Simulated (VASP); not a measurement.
# Ti2AlC (P6_3/mmc) in VASP: further runs

Runs on Ti2AlC. Level: LDA. Tasks: single point.

All numbers are computed with VASP 6.6.1; they aren't measurements. Logs are shortened: lines on timing, memory, paths and dates and some standing lists are left out, and cuts for length are marked.

**1. The cell of the first run**

It takes space group P6_3/mmc (No. 194, hexagonal). The conventional cell has a = 3.057 Å, b = 3.057 Å, c = 13.686 Å, α = 90.00°, β = 90.00°, γ = 120.00°. Ti (site symmetry 3m) has 3 C at 2.11 Å and 3 Al at 2.88 Å and 3 Ti at 2.90 Å within 2.9 Å. Within 3.9 Å of Al (site symmetry -6m2) lie 6 Ti at 2.88 Å and 6 Al at 3.06 Å and 6 C at 3.85 Å. Within 2.8 Å of C (site symmetry -3m) lie 6 Ti at 2.11 Å.

**2. Single point, LDA**

INCAR reads:

```
SYSTEM = Ti2AlC
  PREC = Accurate
  ENCUT = 600
  EDIFF = 1E-6
  ISMEAR = 0
  SIGMA = 0.1
  LREAL = .False.
  LASPH = .True.
  NELM = 120
  ALGO = Normal
  ISIF = 2
  LWAVE = .False.
  LCHARG = .False.
  NBANDS = 41
  GGA_COMPAT = .False.
```

KPOINTS reads:

```
Automatic mesh
0
Gamma
  6 6 2
  0 0 0
```

POSCAR reads:

```
Ti2AlC
1.0
    3.0574483753      0.0000000000      0.0000000000
   -1.5287241876      2.6478279638      0.0000000000
    0.0000000000      0.0000000000     13.6859801900
Ti Al C
4 2 2
Direct
    0.3333333300      0.6666666700      0.0840131100
    0.6666666700      0.3333333300      0.5840131100
    0.6666666700      0.3333333300      0.9159868900
    0.3333333300      0.6666666700      0.4159868900
    0.3333333300      0.6666666700      0.7500000000
    0.6666666700      0.3333333300      0.2500000000
    0.0000000000      0.0000000000      0.0000000000
    0.0000000000      0.0000000000      0.5000000000
```

Potentials or basis: VASP PAW LDA potentials, release 64 (Ti_sv, Al, C).

Launch:

```console
cat potpaw_LDA.64/Ti_sv/POTCAR potpaw_LDA.64/Al/POTCAR potpaw_LDA.64/C/POTCAR > POTCAR
mpirun -np 1 vasp_std > vasp.out
```

OUTCAR:

```text
SYSTEM = Ti2AlC
   PREC = Accurate
   ENCUT = 600
   EDIFF = 1E-6
   ISMEAR = 0
   LREAL = .False.
   LASPH = .True.
   NELM = 120
   ISIF = 2

 ion  position               nearest neighbor table
   1  0.333  0.667  0.084-   7 2.11   7 2.11   7 2.11   6 2.88   6 2.88   6 2.88   3 2.90   3 2.90
                             3 2.90
   2  0.667  0.333  0.584-   8 2.11   8 2.11   8 2.11   5 2.88   5 2.88   5 2.88   4 2.90   4 2.90
                             4 2.90
   3  0.667  0.333  0.916-   7 2.11   7 2.11   7 2.11   5 2.88   5 2.88   5 2.88   1 2.90   1 2.90
                             1 2.90
   4  0.333  0.667  0.416-   8 2.11   8 2.11   8 2.11   6 2.88   6 2.88   6 2.88   2 2.90   2 2.90
                             2 2.90
   5  0.333  0.667  0.750-   2 2.88   3 2.88   2 2.88   3 2.88   2 2.88   3 2.88
   6  0.667  0.333  0.250-   1 2.88   4 2.88   1 2.88   4 2.88   1 2.88   4 2.88
   7  0.000  0.000  0.000-   1 2.11   3 2.11   3 2.11   1 2.11   3 2.11   1 2.11
   8  0.000  0.000  0.500-   2 2.11   4 2.11   2 2.11   4 2.11   2 2.11   4 2.11

  LATTYP: Found a hexagonal cell.
 ALAT       =     3.0574483753
 C/A-ratio  =     4.4762751517

  Lattice vectors:

 A1 = (   3.0574483753,   0.0000000000,   0.0000000000)
 A2 = (  -1.5287241876,   2.6478279638,   0.0000000000)
 A3 = (   0.0000000000,   0.0000000000,  13.6859801900)

Analysis of symmetry for initial positions (statically):
=====================================================================
 Subroutine PRICEL returns:
 Original cell was already a primitive cell.

 Routine SETGRP: Setting up the symmetry group for a
 hexagonal supercell.

 Subroutine GETGRP returns: Found 24 space group operations
 (whereof 12 operations were pure point group operations)
 out of a pool of 24 trial point group operations.

The static configuration has the point symmetry D_3d.
 The point group associated with its full space group is D_6h.

Analysis of symmetry for dynamics (positions and initial velocities):
=====================================================================
 Subroutine PRICEL returns:
 Original cell was already a primitive cell.

 Routine SETGRP: Setting up the symmetry group for a
 hexagonal supercell.

 Subroutine GETGRP returns: Found 24 space group operations
 (whereof 12 operations were pure point group operations)
 out of a pool of 24 trial point group operations.

The dynamic configuration has the point symmetry D_3d.
 The point group associated with its full space group is D_6h.

 Subroutine INISYM returns: Found 24 space group operations
 (whereof 12 operations are pure point group operations),
 and found     1 'primitive' translations

----------------------------------------------------------------------------------------

                                     Primitive cell

  volume of cell :     110.7962

  direct lattice vectors                    reciprocal lattice vectors
     3.057448375  0.000000000  0.000000000     0.327070118  0.188834020  0.000000000
    -1.528724188  2.647827964  0.000000000     0.000000000  0.377668041  0.000000000
     0.000000000  0.000000000 13.685980190     0.000000000  0.000000000  0.073067474

  length of vectors
     3.057448375  3.057448375 13.685980190     0.377668041  0.377668041  0.073067474

  position of ions in fractional coordinates (direct lattice)
     0.333333330  0.666666670  0.084013110
     0.666666670  0.333333330  0.584013110
     0.666666670  0.333333330  0.915986890
     0.333333330  0.666666670  0.415986890
     0.333333330  0.666666670  0.750000000
     0.666666670  0.333333330  0.250000000
     0.000000000  0.000000000  0.000000000
     0.000000000  0.000000000  0.500000000

  ion indices of the primitive-cell ions
   primitive index   ion index
                 1           1
                 2           2
                 3           3
                 4           4
                 5           5
                 6           6
                 7           7
                 8           8

----------------------------------------------------------------------------------------

 KPOINTS: Automatic mesh

Automatic generation of k-mesh.
 Grid dimensions read from file:
 generate k-points for:    6    6    2

 Generating k-lattice:

  Cartesian coordinates                     Fractional coordinates (reciprocal lattice)
     0.054511686  0.031472337  0.000000000     0.166666667 -0.000000000  0.000000000
     0.000000000  0.062944674  0.000000000     0.000000000  0.166666667  0.000000000
     0.000000000  0.000000000  0.036533737     0.000000000  0.000000000  0.500000000

  Length of vectors
     0.062944674  0.062944674  0.036533737

  Shift w.r.t. Gamma in fractional coordinates (k-lattice)
     0.000000000  0.000000000  0.000000000

 Subroutine IBZKPT returns following result:
 ===========================================

 Found     14 irreducible k-points:

 Following reciprocal coordinates:
            Coordinates               Weight
  0.000000  0.000000  0.000000      1.000000
  0.166667  0.000000  0.000000      6.000000
  0.333333  0.000000  0.000000      6.000000
  0.500000 -0.000000  0.000000      3.000000
  0.166667  0.166667  0.000000      6.000000
  0.333333  0.166667  0.000000     12.000000
  0.333333  0.333333  0.000000      2.000000
  0.000000  0.000000  0.500000      1.000000
  0.166667  0.000000  0.500000      6.000000
  0.333333  0.000000  0.500000      6.000000
  0.500000 -0.000000  0.500000      3.000000
  0.166667  0.166667  0.500000      6.000000
  0.333333  0.166667  0.500000     12.000000
  0.333333  0.333333  0.500000      2.000000
   k-points           NKPTS =     14   k-points in BZ     NKDIM =     14   number of bands    NBANDS=     41
   number of dos      NEDOS =    301   number of ions     NIONS =      8
   total plane-waves  NPLWV =  64512
   dimension x,y,z NGX =    24 NGY =   24 NGZ =  112
   dimension x,y,z NGXF=    48 NGYF=   48 NGZF=  224
   ions per type =               4   2   2
   NGX,Y,Z   is equivalent  to a cutoff of  13.05, 13.05, 13.60 a.u.
   NGXF,Y,Z  is equivalent  to a cutoff of  26.10, 26.10, 27.21 a.u.
 SYSTEM =  Ti2AlC
   PREC   = accura    normal or accurate (medium, high low for compatibility)
   ISTART =      0    job   : 0-new  1-cont  2-samecut
   ICHARG =      2    charge: 1-file 2-atom 10-const
   ISPIN  =      1    spin polarized calculation?
   LNONCOLLINEAR =      F non collinear calculations
   LSORBIT =      F    spin-orbit coupling
   LASPH  =      T    aspherical Exc in radial PAW
   ENCUT  =  600.0 eV  44.10 Ry    6.64 a.u.   6.11  6.11 27.33*2*pi/ulx,y,z
   NELM   =    120;   NELMIN=  2; NELMDL= -5     # of ELM steps
   EDIFF  = 0.1E-05   stopping-criterion for ELM
   LREAL  =      F    real-space projection
   EDIFFG = 0.1E-04   stopping-criterion for IOM
   NSW    =      0    number of steps for IOM
   IBRION =     -1    ionic relax: 0-MD 1-quasi-New 2-CG
   NFREE  =      0    steps in history (QN), initial steepest desc. (CG)
   ISIF   =      2    stress and relaxation
   ISYM   =      2    0-nonsym 1-usesym 2-fastsym
   POTIM  = 0.5000    time-step for ionic-motion
   TEBEG  =    0.0;   TEEND  =   0.0 temperature during run
   PSTRESS=    0.0 pullay stress
   NELECT =      62.0000    total number of electrons
   NUPDOWN=      -1.0000    fix difference up-down
   EMIN   =  10.00;   EMAX   =-10.00  energy-range for DOS
   EFERMI =   0.00;   METHOD = LEGACY
   ISMEAR =     0;   SIGMA  =   0.10  broadening in eV -4-tet -1-fermi 0-gaus
   EFERMI_NEDOS =   21; number of points for ismear=-14 and -15
   IALGO  =     38    algorithm
   IMIX   =      4    mixing-type and parameters
     AMIX     =   0.40;   BMIX     =  1.00
     AMIX_MAG =   1.60;   BMIX_MAG =  1.00
  volume/ion in A,a.u.               =      13.85        93.46
  Fermi-wavevector in a.u.,A,eV,Ry     =   1.349057  2.549349 24.762006  1.819956
  Thomas-Fermi vector in A             =   2.476676
   LORBIT       =      0    0 simple, 1 ext, 2 COOP (PROOUT), +10 PAW based schemes
   GGA     = CA    functional components
   LHFCALC =     F    Hartree Fock is set to
   AEXX    =    0.0000 exact exchange contribution
   IVDW    =     0    specifies the selected vdW correction
   LEPSILON=     F    determine dielectric tensor
   LRPA    =     F    only Hartree local field effects (RPA)
 non-spin polarized calculation
 Gauss-broadening in eV      SIGMA  =   0.10
  energy-cutoff  :      600.00
  volume of cell :      110.80
 maximum number of plane-waves:      3744
   NGX = 13   NGY = 13   NGZ = 55

 number of electron      61.9999989 magnetization

 Free energy of the ion-electron system (eV)
  ---------------------------------------------------
  ext. energy  EPLUGINS =         0.00000000
  ---------------------------------------------------
  free energy    TOTEN  =       -68.92685755 eV

  energy without entropy =      -68.91155446  energy(sigma->0) =      -68.91920601

 E-fermi :   7.8914     XC(G=0): -11.6390

 val. band max:        7.6374498654   @ k =   0.3333   0.3333   0.0000
 cond. band min:       7.9219587354   @ k =   0.1667   0.1667   0.0000
 fundamental gap:      0.2845088700
 Fermi energy:         7.8914277832

 k-point     1 :       0.0000    0.0000    0.0000
  band No.  band energies     occupation
      1     -48.0553      2.00000
      2     -48.0552      2.00000
      3     -47.9810      2.00000
      4     -47.9809      2.00000
      5     -24.9587      2.00000
      6     -24.9562      2.00000
[... 33 lines left out ...]
     40      10.4201      0.00000
     41      10.4531      0.00000

 k-point     2 :       0.1667    0.0000    0.0000
  band No.  band energies     occupation
      1     -48.0383      2.00000
      2     -48.0382      2.00000
      3     -47.9726      2.00000
      4     -47.9726      2.00000
      5     -24.9323      2.00000
      6     -24.9302      2.00000
[... 33 lines left out ...]
     40      10.5318      0.00000
     41      10.6701      0.00000

 k-point     3 :       0.3333    0.0000    0.0000
  band No.  band energies     occupation
      1     -48.0015      2.00000
      2     -48.0014      2.00000
      3     -47.9585      2.00000
      4     -47.9584      2.00000
      5     -24.9016      2.00000
      6     -24.9006      2.00000
[... 33 lines left out ...]
     40      10.5337      0.00000
     41      10.6801      0.00000

 k-point     4 :       0.5000   -0.0000    0.0000
  band No.  band energies     occupation
      1     -47.9795      2.00000
      2     -47.9795      2.00000
      3     -47.9549      2.00000
      4     -47.9548      2.00000
      5     -24.9314      2.00000
      6     -24.9309      2.00000
[... 385 lines left out ...]
     40      10.2856      0.00000
     41      11.2246      0.00000

 k-point    13 :       0.3333    0.1667    0.5000
  band No.  band energies     occupation
      1     -47.9796      2.00000
      2     -47.9796      2.00000
      3     -47.9548      2.00000
      4     -47.9548      2.00000
      5     -24.8953      2.00000
      6     -24.8953      2.00000
[... 33 lines left out ...]
     40      10.9156      0.00000
     41      11.2538      0.00000

 k-point    14 :       0.3333    0.3333    0.5000
  band No.  band energies     occupation
      1     -47.9608      2.00000
      2     -47.9608      2.00000
      3     -47.9607      2.00000
      4     -47.9607      2.00000
      5     -24.8206      2.00000
      6     -24.8206      2.00000
[... 33 lines left out ...]
     40      10.5881      0.00000
     41      10.7409      0.00000

------------------------ aborting loop because EDIFF is reached ----------------------------------------

  FORCE on cell =-STRESS in cart. coord.  units (eV):
  Direction    XX          YY          ZZ          XY          YZ          ZX
  --------------------------------------------------------------------------------------
  -------------------------------------------------------------------------------------
  Total       -4.7140006     -4.7140006     -4.8948029     -0.0000000      0.0000000     -0.0000000
  in kB      -68.1671937    -68.1671937    -70.7816992     -0.0000000      0.0000000     -0.0000000
  external PRESSURE =     -69.0386955 kB  Pullay stress =       0.0000000 kB

 VOLUME and BASIS-vectors are now :
 -----------------------------------------------------------------------------
  energy-cutoff  :      600.00
  volume of cell :      110.80
      direct lattice vectors                 reciprocal lattice vectors
     3.057448375  0.000000000  0.000000000     0.327070118  0.188834020  0.000000000
    -1.528724188  2.647827964  0.000000000     0.000000000  0.377668041  0.000000000
     0.000000000  0.000000000 13.685980190     0.000000000  0.000000000  0.073067474

 POSITION                                       TOTAL-FORCE (eV/Angst)
 -----------------------------------------------------------------------------------
     -0.00000      1.76522      1.14980        -0.000000     -0.000000     -0.467349
      1.52872      0.88261      7.99279         0.000000      0.000000     -0.467349
      1.52872      0.88261     12.53618         0.000000      0.000000      0.467349
     -0.00000      1.76522      5.69319         0.000000     -0.000000      0.467349
     -0.00000      1.76522     10.26449        -0.000000      0.000000     -0.000000
      1.52872      0.88261      3.42150        -0.000000     -0.000000     -0.000000
      0.00000      0.00000      0.00000        -0.000000     -0.000000     -0.000000
      0.00000      0.00000      6.84299        -0.000000     -0.000000     -0.000000
 -----------------------------------------------------------------------------------
    total drift:                               -0.000021      0.000012     -0.000000

  FREE ENERGIE OF THE ION-ELECTRON SYSTEM (eV)
  ---------------------------------------------------
  free  energy   TOTEN  =       -68.9268575520 eV

  energy  without entropy=      -68.9115544644  energy(sigma->0) =      -68.91920601
```

Run time: 1.7 min. Hardware: 1 thread of Oxide Virtual Turin-like, shared host; peak memory 0.19 GiB.

What came out:

| Item | Value |
| --- | --- |
| Free energy | -68.9269 eV |
| Pressure | -6.9 GPa |
| Largest force | 0.467 eV/Å |
| Band gap on the k mesh | zero (bands 31 and 32 overlap by 1.59 eV) |

Forces on the atoms (eV/Å):
```
Ti   0.000  0.000 -0.467
Ti   0.000  0.000 -0.467
Ti   0.000  0.000  0.467
Ti   0.000  0.000  0.467
Al   0.000  0.000  0.000
Al   0.000  0.000  0.000
C    0.000  0.000  0.000
C    0.000  0.000  0.000
```

Stress tensor (GPa, compression positive):
```
-6.82  0.00  0.00
 0.00 -6.82  0.00
 0.00  0.00 -7.08
```

Caveat: the k points lie up to 0.40 Å⁻¹ apart, too coarse for converged energies and pressures of a metal.

**3. Single point, LDA**

This run uses another cell than the first one, of 13.29 Å³/atom.

INCAR reads:

```
ALGO = Normal
EDIFF = 1E-6
ENCUT = 600
GGA = CA
GGA_COMPAT = F
ISIF = 2
ISMEAR = 0
LASPH = T
LCHARG = F
LREAL = F
LWAVE = F
NBANDS = 41
NELM = 120
PREC = Accurate
SIGMA = 0.1
```

KPOINTS reads:

```
k-points
0
Gamma
  12 12 4
```

POSCAR reads:

```
Ti2AlC
1.0
    3.0146185594      0.0000000000      0.0000000000
   -1.5073092797      2.6107362552      0.0000000000
    0.0000000000      0.0000000000     13.5116255207
Ti Al C
4 2 2
Direct
    0.3333333333      0.6666666667      0.0834535733
    0.6666666667      0.3333333333      0.5834535733
    0.6666666667      0.3333333333      0.9165464267
    0.3333333333      0.6666666667      0.4165464267
    0.3333333333      0.6666666667      0.7500000000
    0.6666666667      0.3333333333      0.2500000000
    0.0000000000      0.0000000000      0.0000000000
    0.0000000000      0.0000000000      0.5000000000
```

Potentials or basis: VASP PAW LDA potentials, release 64 (Ti_sv, Al, C).

Launch:

```console
cat potpaw_LDA.64/Ti_sv/POTCAR potpaw_LDA.64/Al/POTCAR potpaw_LDA.64/C/POTCAR > POTCAR
mpirun -np 1 vasp_std > vasp.out
```

Wall time 5.6 min (1 thread of Oxide Virtual Turin-like, shared host); peak memory 0.33 GiB.

The run converged. Its results:

```yaml
Free_energy: -68.9643 eV
Pressure: 0.3 GPa
Largest_force: 0.047 eV/Å
Band_gap_on_the_k_mesh: zero (bands 31 and 32 overlap by 1.72 eV)
```

Forces on the atoms (eV/Å):
```
Ti   0.000  0.000  0.047
Ti   0.000  0.000  0.047
Ti   0.000  0.000 -0.047
Ti   0.000  0.000 -0.047
Al   0.000  0.000  0.000
Al   0.000  0.000  0.000
C    0.000  0.000  0.000
C    0.000  0.000  0.000
```

Levels at points of the mesh, in eV from the Fermi level:
```
           k point  band 28  band 29  band 30  band 31  band 32  band 33  band 34  band 35  band 36  band 37
(0.00, 0.00, 0.00)    -1.32     0.45     0.74     0.94     0.94     0.97     0.97     1.94     1.94     1.99
(0.50, 0.00, 0.00)    -2.12    -1.34    -1.30    -0.66    -0.64     1.75     2.25     2.36     2.60     3.05
(0.00, 0.00, 0.50)    -1.72     0.61     0.61     0.95     0.95     0.95     0.95     1.96     1.96     1.96
(0.50, 0.00, 0.50)    -2.39    -1.31    -1.31    -0.65    -0.65     2.01     2.01     2.47     2.47     3.09
```

The gap in the log of VASP goes by the Fermi energy; the results here count the filled bands.